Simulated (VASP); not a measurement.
A run of VASP 6.6.1 is set up as follows.

Contents of INCAR:

```
  PREC = Accurate
  ENCUT = 500
  EDIFF = 1E-6
  ISMEAR = 0
  SIGMA = 0.15
  LREAL = False
  LASPH = True
  NELM = 200
  ALGO = Normal
  ISIF = 2
  LWAVE = False
  LCHARG = False
  ISPIN = 2
  MAGMOM = 4 4 0 0 0 0 0 0 0 0
  LORBIT = 11
  LMAXMIX = 4
  GGA = PE
  NBANDS = 32
  GGA_COMPAT = False
```

File KPOINTS:

```
Automatic mesh
0
Gamma
  3 3 3
```

File POSCAR:

```
MnH4
1.0
    4.0454152022      0.0000000000      0.0000000000
    0.0000000000      4.0454152022      0.0000000000
    0.0000000000      0.0000000000      4.0454152022
Mn H
2 8
Direct
    0.0000000000      0.0000000000      0.0000000000
    0.5000000000      0.5000000000      0.5000000000
    0.7406191581      0.7406191581      0.7406191581
    0.2593808419      0.2593808419      0.7406191581
    0.2593808419      0.7406191581      0.2593808419
    0.7406191581      0.2593808419      0.2593808419
    0.7406191581      0.7406191581      0.2593808419
    0.2593808419      0.2593808419      0.2593808419
    0.7406191581      0.2593808419      0.7406191581
    0.2593808419      0.7406191581      0.7406191581
```

Potentials or basis: VASP PAW PBE potentials, release 64 (Mn_pv, H).

Run with:

```console
$ cat potpaw_PBE.64/Mn_pv/POTCAR potpaw_PBE.64/H/POTCAR > POTCAR
$ mpirun -np 1 vasp_std > vasp.out
```

**Question.** Estimate the net moment.

**Answer.** 6.60 μB per cell.

**Question.** Estimate the pressure.

**Answer.** -0.6 GPa.

Forces on the atoms (eV/Å):
```
Mn   0.000  0.000  0.000
Mn   0.000  0.000  0.000
H    0.036  0.036  0.036
H   -0.036 -0.036  0.036
H   -0.036  0.036 -0.036
H    0.036 -0.036 -0.036
H    0.036  0.036 -0.036
H   -0.036 -0.036 -0.036
H    0.036 -0.036  0.036
H   -0.036  0.036  0.036
```

Caveat: the k points lie up to 0.52 Å⁻¹ apart.

Run time: the PBE single point behind this (10 atoms in its input) took 42 s of wall time on one MPI rank of Intel Xeon 8259CL. The host was shared, so the time is rough.
